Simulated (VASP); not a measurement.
# Be in VASP: notebook

The runs below take Be through single point, with PBEsol.

Program: VASP 6.6.1. These are calculated values, not measurements. Logs are shortened: lines on timing, memory, paths and dates and some standing lists are left out, and cuts for length are marked.

**1. The cell of the first run**

The cell holds a slab with vacuum, 6 atoms: a = 2.258 Å, b = 2.258 Å, c = 24.878 Å, α = 90.00°, β = 90.00°, γ = 60.00°.

**2. Single point, PBEsol**

File INCAR:

```
PREC = Accurate
ENCUT = 520
EDIFF = 1E-6
ISMEAR = 1
SIGMA = 0.1
LREAL = F
LASPH = T
NELM = 120
ALGO = Normal
ISIF = 2
LWAVE = F
LCHARG = F
LDIPOL = T
IDIPOL = 3
DIPOL = 0.5 0.5 0.500
GGA = PS
NBANDS = 15
GGA_COMPAT = F
NELMDL = -8
```

File KPOINTS:

```
regular mesh
0
Gamma
  11 11 1
```

File POSCAR:

```
Be
1.0
    2.2575068440      0.0000000000      0.0000000000
    1.1287534220      1.9550582760      0.0000000000
    0.0000000000      0.0000000000     24.8780771680
Be
6
Direct
    0.6666666667      0.6666666667      0.3215682605
    0.0000000000      0.0000000000      0.3929409563
    0.6666666667      0.6666666667      0.4643136521
    0.0000000000      0.0000000000      0.5356863479
    0.6666666667      0.6666666667      0.6070590437
    0.0000000000      0.0000000000      0.6784317395
```

Potentials or basis: VASP PAW PBE potentials, release 64 (Be).

On the command line:

```
cat potpaw_PBE.64/Be/POTCAR > POTCAR
mpirun -np 1 vasp_std > vasp.out
```

OUTCAR:

```text
PREC = Accurate
   ENCUT = 520
   EDIFF = 1E-6
   ISMEAR = 1
   LREAL = F
   LASPH = T
   NELM = 120
   ISIF = 2
   GGA = PS
   NELMDL = -8

 ion  position               nearest neighbor table
   1  0.667  0.667  0.322-   2 2.20   2 2.20   2 2.20
   2  0.000  0.000  0.393-   1 2.20   3 2.20   1 2.20   3 2.20   1 2.20   3 2.20
   3  0.667  0.667  0.464-   4 2.20   2 2.20   4 2.20   2 2.20   4 2.20   2 2.20
   4  0.000  0.000  0.536-   3 2.20   5 2.20   3 2.20   5 2.20   3 2.20   5 2.20
   5  0.667  0.667  0.607-   4 2.20   6 2.20   4 2.20   6 2.20   4 2.20   6 2.20
   6  0.000  0.000  0.678-   5 2.20   5 2.20   5 2.20

  LATTYP: Found a hexagonal cell.
 ALAT       =     2.2575068439
 C/A-ratio  =    11.0201558127

  Lattice vectors:

 A1 = (  -1.1287534220,  -1.9550582760,   0.0000000000)
 A2 = (   2.2575068440,   0.0000000000,   0.0000000000)
 A3 = (   0.0000000000,   0.0000000000,  24.8780771680)

Analysis of symmetry for initial positions (statically):
=====================================================================
 Subroutine PRICEL returns:
 Original cell was already a primitive cell.

 Routine SETGRP: Setting up the symmetry group for a
 hexagonal supercell.

 Subroutine GETGRP returns: Found 12 space group operations
 (whereof  6 operations were pure point group operations)
 out of a pool of 24 trial point group operations.

The static configuration has the point symmetry C_3v.
 The point group associated with its full space group is D_3d.

Analysis of symmetry for dynamics (positions and initial velocities):
=====================================================================
 Subroutine PRICEL returns:
 Original cell was already a primitive cell.

 Routine SETGRP: Setting up the symmetry group for a
 hexagonal supercell.

 Subroutine GETGRP returns: Found 12 space group operations
 (whereof  6 operations were pure point group operations)
 out of a pool of 24 trial point group operations.

The dynamic configuration has the point symmetry C_3v.
 The point group associated with its full space group is D_3d.

 Subroutine INISYM returns: Found 12 space group operations
 (whereof  6 operations are pure point group operations),
 and found     1 'primitive' translations

----------------------------------------------------------------------------------------

                                     Primitive cell

  volume of cell :     109.8008

  direct lattice vectors                    reciprocal lattice vectors
     2.257506844  0.000000000  0.000000000     0.442966542 -0.255746852  0.000000000
     1.128753422  1.955058276  0.000000000     0.000000000  0.511493704  0.000000000
     0.000000000  0.000000000 24.878077168     0.000000000  0.000000000  0.040196033

  length of vectors
     2.257506844  2.257506844 24.878077168     0.511493704  0.511493704  0.040196033

  position of ions in fractional coordinates (direct lattice)
     0.666666667  0.666666667  0.321568261
     0.000000000  0.000000000  0.392940956
     0.666666667  0.666666667  0.464313652
     0.000000000  0.000000000  0.535686348
     0.666666667  0.666666667  0.607059044
     0.000000000  0.000000000  0.678431739

  ion indices of the primitive-cell ions
   primitive index   ion index
                 1           1
                 2           2
                 3           3
                 4           4
                 5           5
                 6           6

----------------------------------------------------------------------------------------

 KPOINTS: regular mesh

Automatic generation of k-mesh.
 Grid dimensions read from file:
 generate k-points for:   11   11    1

 Generating k-lattice:

  Cartesian coordinates                     Fractional coordinates (reciprocal lattice)
     0.040269686 -0.023249714  0.000000000     0.090909091  0.000000000  0.000000000
     0.000000000  0.046499428  0.000000000     0.000000000  0.090909091  0.000000000
     0.000000000  0.000000000  0.040196033     0.000000000  0.000000000  1.000000000

  Length of vectors
     0.046499428  0.046499428  0.040196033

  Shift w.r.t. Gamma in fractional coordinates (k-lattice)
     0.000000000  0.000000000  0.000000000

 Subroutine IBZKPT returns following result:
 ===========================================

 Found     16 irreducible k-points:

 Following reciprocal coordinates:
            Coordinates               Weight
  0.000000  0.000000  0.000000      1.000000
  0.090909  0.000000  0.000000      6.000000
  0.181818  0.000000  0.000000      6.000000
  0.272727  0.000000  0.000000      6.000000
  0.363636  0.000000  0.000000      6.000000
  0.454545  0.000000  0.000000      6.000000
[... 8 lines left out ...]
 -0.454545  0.272727  0.000000      6.000000
 -0.363636  0.272727  0.000000      6.000000
   k-points           NKPTS =     16   k-points in BZ     NKDIM =     16   number of bands    NBANDS=     15
   number of dos      NEDOS =    301   number of ions     NIONS =      6
   total plane-waves  NPLWV =  62208
   dimension x,y,z NGX =    18 NGY =   18 NGZ =  192
   dimension x,y,z NGXF=    36 NGYF=   36 NGZF=  384
   ions per type =               6
   NGX,Y,Z   is equivalent  to a cutoff of  13.26, 13.26, 12.83 a.u.
   NGXF,Y,Z  is equivalent  to a cutoff of  26.51, 26.51, 25.66 a.u.
 SYSTEM =  unknown system
   PREC   = accura    normal or accurate (medium, high low for compatibility)
   ISTART =      0    job   : 0-new  1-cont  2-samecut
   ICHARG =      2    charge: 1-file 2-atom 10-const
   ISPIN  =      1    spin polarized calculation?
   LNONCOLLINEAR =      F non collinear calculations
   LSORBIT =      F    spin-orbit coupling
   LASPH  =      T    aspherical Exc in radial PAW
   ENCUT  =  520.0 eV  38.22 Ry    6.18 a.u.   4.20  4.20 46.26*2*pi/ulx,y,z
   NELM   =    120;   NELMIN=  2; NELMDL= -8     # of ELM steps
   EDIFF  = 0.1E-05   stopping-criterion for ELM
   LREAL  =      F    real-space projection
   EDIFFG = 0.1E-04   stopping-criterion for IOM
   NSW    =      0    number of steps for IOM
   IBRION =     -1    ionic relax: 0-MD 1-quasi-New 2-CG
   NFREE  =      0    steps in history (QN), initial steepest desc. (CG)
   ISIF   =      2    stress and relaxation
   ISYM   =      2    0-nonsym 1-usesym 2-fastsym
   POTIM  = 0.5000    time-step for ionic-motion
   TEBEG  =    0.0;   TEEND  =   0.0 temperature during run
   PSTRESS=    0.0 pullay stress
   NELECT =      12.0000    total number of electrons
   NUPDOWN=      -1.0000    fix difference up-down
   EMIN   =  10.00;   EMAX   =-10.00  energy-range for DOS
   EFERMI =   0.00;   METHOD = LEGACY
   ISMEAR =     1;   SIGMA  =   0.10  broadening in eV -4-tet -1-fermi 0-gaus
   EFERMI_NEDOS =   21; number of points for ismear=-14 and -15
   IALGO  =     38    algorithm
   IMIX   =      4    mixing-type and parameters
     AMIX     =   0.40;   BMIX     =  1.00
     AMIX_MAG =   1.60;   BMIX_MAG =  1.00
  volume/ion in A,a.u.               =      18.30       123.50
  Fermi-wavevector in a.u.,A,eV,Ry     =   0.782708  1.479105  8.335372  0.612633
  Thomas-Fermi vector in A             =   1.886487
   LORBIT       =      0    0 simple, 1 ext, 2 COOP (PROOUT), +10 PAW based schemes
   GGA     = PS    functional components
   LHFCALC =     F    Hartree Fock is set to
   AEXX    =    0.0000 exact exchange contribution
   IVDW    =     0    specifies the selected vdW correction
   LEPSILON=     F    determine dielectric tensor
   LRPA    =     F    only Hartree local field effects (RPA)
 non-spin polarized calculation
 Methfessel and Paxton  Order N= 1 SIGMA  =   0.10
  energy-cutoff  :      520.00
  volume of cell :      109.80
 maximum number of plane-waves:      2984
 NGX is ok and might be reduce to    18

 number of electron      12.0000000 magnetization

 dipolmoment           0.000000      0.000000      0.000000 electrons x Angstroem

 Free energy of the ion-electron system (eV)
  ---------------------------------------------------
  ext. energy  EPLUGINS =         0.00000000
  ---------------------------------------------------
  free energy    TOTEN  =       -22.91956465 eV

  energy without entropy =      -22.91760958  energy(sigma->0) =      -22.91891296

 E-fermi :  -0.3193     XC(G=0):  -5.3496

 val. band max:       -0.3257553516   @ k =   0.3636   0.0909   0.0000
 cond. band min:      -0.2059055750   @ k =  -0.4545   0.2727   0.0000
 fundamental gap:      0.1198497766
 Fermi energy:        -0.3193010417

 k-point     1 :       0.0000    0.0000    0.0000
  band No.  band energies     occupation
      1     -11.0271      2.00000
      2     -10.1794      2.00000
      3      -9.0770      2.00000
      4      -7.6238      2.00000
      5      -5.9123      2.00000
      6      -3.0629      2.00000
      7      -2.6193      2.00000
      8       2.7533      0.00000
      9       4.3427      0.00000
     10       5.0198      0.00000
     11       5.4718      0.00000
     12       6.8210      0.00000
     13       6.9541      0.00000
     14       9.0887      0.00000
     15       9.4687      0.00000

 k-point     2 :       0.0909    0.0000    0.0000
  band No.  band energies     occupation
      1     -10.7891      2.00000
      2      -9.9401      2.00000
      3      -8.8351      2.00000
      4      -7.3762      2.00000
      5      -5.6487      2.00000
      6      -2.8054      2.00000
      7      -2.3255      2.00000
      8       2.8817      0.00000
      9       4.6002      0.00000
     10       5.3142      0.00000
     11       5.7591      0.00000
     12       7.0642      0.00000
     13       7.2413      0.00000
     14       9.3584      0.00000
     15       9.6951      0.00000

 k-point     3 :       0.1818    0.0000    0.0000
  band No.  band energies     occupation
      1     -10.0746      2.00000
      2      -9.2231      2.00000
      3      -8.1124      2.00000
      4      -6.6408      2.00000
      5      -4.8713      2.00000
      6      -2.0594      2.00000
      7      -1.4487      2.00000
      8       3.2142      0.00000
      9       5.2871      0.00000
     10       6.1837      0.00000
     11       6.6037      0.00000
     12       7.7791      0.00000
     13       8.0586      0.00000
     14      10.0803      0.00000
     15      10.2046      0.00000

 k-point     4 :       0.2727    0.0000    0.0000
  band No.  band energies     occupation
      1      -8.8861      2.00000
      2      -8.0356      2.00000
      3      -6.9251      2.00000
      4      -5.4496      2.00000
      5      -3.6401      2.00000
      6      -0.9730      2.00000
      7      -0.0156     -0.00015
      8       3.3902      0.00000
      9       5.5930      0.00000
     10       7.1331      0.00000
     11       7.7227      0.00000
     12       8.0244      0.00000
     13       8.2573      0.00000
     14       8.5454      0.00000
     15       9.3287      0.00000
[... 163 lines left out ...]
 k-point    14 :      -0.4545    0.1818    0.0000
  band No.  band energies     occupation
      1      -4.4880      2.00000
      2      -3.7246      2.00000
      3      -2.8400      2.00000
      4      -2.0091      2.00000
      5      -1.1136      2.00000
      6      -1.0738      2.00000
      7       2.1124      0.00000
      8       2.3148      0.00000
      9       3.1397      0.00000
     10       3.7146      0.00000
     11       4.4916      0.00000
     12       5.2596      0.00000
     13       5.6098      0.00000
     14       7.0923      0.00000
     15       7.6544      0.00000

 k-point    15 :      -0.4545    0.2727    0.0000
  band No.  band energies     occupation
      1      -4.5939      2.00000
      2      -3.7941      2.00000
      3      -2.7984      2.00000
      4      -1.5743      2.00000
      5      -0.2059     -0.06805
      6       0.5117     -0.00000
      7       1.0677     -0.00000
      8       1.8065      0.00000
      9       2.7043      0.00000
     10       3.7616      0.00000
     11       4.3665      0.00000
     12       5.0183      0.00000
     13       5.2766      0.00000
     14       7.0063      0.00000
     15       7.5407      0.00000

 k-point    16 :      -0.3636    0.2727    0.0000
  band No.  band energies     occupation
      1      -2.7455      2.00000
      2      -1.9814      2.00000
      3      -1.5448      2.00000
      4      -1.4775      2.00000
      5      -0.4945      2.03268
      6      -0.4663      2.05791
      7       0.5091     -0.00000
      8       1.0399     -0.00000
      9       1.5105     -0.00000
     10       2.3087      0.00000
     11       4.0144      0.00000
     12       5.9061      0.00000
     13       6.0541      0.00000
     14       6.6036      0.00000
     15       7.2690      0.00000

------------------------ aborting loop because EDIFF is reached ----------------------------------------

 vacuum level on the upper side and lower side of the slab       (xc-potential included)        -0.115        -0.115

  FORCE on cell =-STRESS in cart. coord.  units (eV):
  Direction    XX          YY          ZZ          XY          YZ          ZX
  --------------------------------------------------------------------------------------
  -------------------------------------------------------------------------------------
  Total       -1.5336620     -1.5336620      1.4184090     -0.0000000      0.0000000      0.0000000
  in kB      -22.3786899    -22.3786899     20.6969556     -0.0000000      0.0000000      0.0000000
  external PRESSURE =      -8.0201414 kB  Pullay stress =       0.0000000 kB

 VOLUME and BASIS-vectors are now :
 -----------------------------------------------------------------------------
  energy-cutoff  :      520.00
  volume of cell :      109.80
      direct lattice vectors                 reciprocal lattice vectors
     2.257506844  0.000000000  0.000000000     0.442966542 -0.255746852  0.000000000
     1.128753422  1.955058276  0.000000000     0.000000000  0.511493704  0.000000000
     0.000000000  0.000000000 24.878077168     0.000000000  0.000000000  0.040196033

 POSITION                                       TOTAL-FORCE (eV/Angst)
 -----------------------------------------------------------------------------------
      2.25751      1.30337      8.00000        -0.000000     -0.000000     -0.168788
      0.00000      0.00000      9.77562        -0.000000     -0.000000      0.018753
      2.25751      1.30337     11.55123         0.000000      0.000000     -0.011691
      0.00000      0.00000     13.32685        -0.000000     -0.000000      0.011691
      2.25751      1.30337     15.10246         0.000000     -0.000000     -0.018753
      0.00000      0.00000     16.87808         0.000000      0.000000      0.168788
 -----------------------------------------------------------------------------------
    total drift:                                0.000000      0.000000     -0.000000

  FREE ENERGIE OF THE ION-ELECTRON SYSTEM (eV)
  ---------------------------------------------------
  free  energy   TOTEN  =       -22.9195646537 eV

  energy  without entropy=      -22.9176095796  energy(sigma->0) =      -22.91891296

 vacuum level on the upper side and lower side of the slab         5.146         5.146
```

Run time: 63 s. Hardware: 1 thread of AMD EPYC (Zen 3), shared host; peak memory 0.2 GiB.

Results:

```
Free energy            : -22.9196 eV
Largest force          : 0.169 eV/Å
Band gap on the k mesh : zero (bands 6 and 7 overlap by 3.13 eV)
```

Forces in eV/Å, atoms in the order of the input:
```
Be   0.000  0.000 -0.169
Be   0.000  0.000  0.019
Be   0.000  0.000 -0.012
Be   0.000  0.000  0.012
Be   0.000  0.000 -0.019
Be   0.000  0.000  0.169
```

Levels at points of the mesh, in eV from the Fermi level:
```tsv
k point	band 2	band 3	band 4	band 5	band 6	band 7	band 8	band 9	band 10	band 11
(0.00, 0.00, 0.00)	-9.86	-8.76	-7.30	-5.59	-2.74	-2.30	3.07	4.66	5.34	5.79
```

Caveat: the PAW data sets were made with another functional, which shifts forces and pressure a little.

**3. Single point, PBEsol**

File INCAR:

```
SYSTEM = Be
PREC = Accurate ; ENCUT = 520
EDIFF = 1E-6 ; ISMEAR = 1
SIGMA = 0.1 ; LREAL = .False.
LASPH = .True. ; NELM = 120
ALGO = Normal ; ISIF = 2
LWAVE = .False. ; LCHARG = .False.
LDIPOL = .True. ; IDIPOL = 3
DIPOL = 0.5 0.5 0.500 ; GGA = PS
NBANDS = 9 ; GGA_COMPAT = .False.
NELMDL = -8
```

File KPOINTS:

```
Automatic mesh
0
Gamma
  17 17 1
  0 0 0
```

File POSCAR:

```
Be
1.0
    2.2575068440      0.0000000000      0.0000000000
    1.1287534220      1.9550582760      0.0000000000
    0.0000000000      0.0000000000     17.7756154340
Be
2
Direct
    0.6666666667      0.6666666667      0.4500547410
    0.0000000000      0.0000000000      0.5499452590
```

Potentials or basis: VASP PAW PBE potentials, release 64 (Be).

On the command line:

```
cat potpaw_PBE.64/Be/POTCAR > POTCAR
mpirun -np 1 vasp_std > vasp.out
```

Wall time 44 s (1 thread of Intel Xeon 8481C, shared host); peak memory 0.19 GiB.

Results (log left out):

```
Free energy            : -6.9471 eV
Largest force          : 0.221 eV/Å
Band gap on the k mesh : zero (bands 2 and 3 overlap by 2.63 eV)
```

Forces on the atoms (eV/Å):
```
Be   0.000  0.000 -0.221
Be   0.000  0.000  0.221
```

Levels at points of the mesh, in eV from the Fermi level:
| k point | band 1 | band 2 | band 3 | band 4 | band 5 | band 6 |
| --- | --- | --- | --- | --- | --- | --- |
| (0.00, 0.00, 0.00) | -8.86 | -4.34 | -1.50 | 4.24 | 4.79 | 5.93 |

Caveat: the PAW data sets were made with another functional, which shifts forces and pressure a little.

The gap in the log of VASP goes by the Fermi energy; the results here count the filled bands.